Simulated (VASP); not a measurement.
Crystal: Nd3Si2I.

```xyz
6
Lattice="6.4942 0.0000 0.0000 -3.2471 5.6242 0.0000 0.0000 0.0000 4.2984" Properties=species:S:1:pos:R:3 pbc="T T T"
Nd    3.2471    0.0000    2.1492
Nd   -1.6236    2.8121    2.1492
Nd    1.6236    2.8121    2.1492
Si    3.2471    1.8747    0.0000
Si    0.0000    3.7494    0.0000
I     0.0000    0.0000    0.0000
```

The cell was generated, and may not be a known phase.

- Program: VASP 6.6.1
- Task: relaxation of cell and atoms
- Functional: PBE
- Potentials or basis: VASP PAW PBE potentials, release 64 (Nd_3, Si, I), 4f in core
- Cutoff: 500 eV
- k mesh: 2 × 2 × 3
- Occupations: gaussian, width 0.15 eV
- Spin: no spin polarisation

At the start: pressure 11.6 GPa; volume 26.17 Å³/atom.

Q: How do energy, volume and symmetry change on relaxing?

A: Over 8 steps the energy falls by 472.3 meV/atom and the volume is 34.10 Å³/atom (+30.3 %); space group P6/mmm (No. 191, to 0.1 Å) before and after.

Step by step:
| step | energy change (eV) | largest force (eV/Å) | pressure (GPa) | volume (Å³) |
| --- | --- | --- | --- | --- |
| 1 | 0.0000 | 0.0000 | 11.64 | 157.00 |
| 2 | -1.7116 | 0.0000 | -1.44 | 204.06 |
| 3 | -1.7125 | 0.0000 | -1.87 | 206.53 |
| 4 | -2.6499 | 0.0000 | -2.65 | 218.00 |
| 5 | -2.6781 | 0.0000 | -2.74 | 219.24 |
| 6 | -2.8050 | 0.0000 | 1.40 | 198.63 |
| 7 | -2.8272 | 0.0000 | 0.11 | 204.02 |
| 8 | -2.8336 | 0.0000 | 0.05 | 204.58 |

Final structure:
```
Nd Si I
1.0
     7.72918    0.00000    0.00000
    -3.86459    6.69367    0.00000
     0.00000    0.00000    3.95434
Nd Si I
3 2 1
Direct
  0.50000 0.00000 0.50000
  0.00000 0.50000 0.50000
  0.50000 0.50000 0.50000
  0.66667 0.33333 0.00000
  0.33333 0.66667 0.00000
  0.00000 0.00000 0.00000
```

Caveat: the k points lie up to 0.53 Å⁻¹ apart in the final cell; the volume moved by over 15 % at a fixed basis, so the end points are rough; the run has no spin polarisation.

The PBE cell relaxation behind this (6 atoms in its input) needed 97 s (wall time) on one MPI rank of Intel Xeon 6975P-C (Granite Rapids). Command: `mpirun -np 1 vasp_std > vasp.out`. The host was shared with other jobs, which can slow a run.
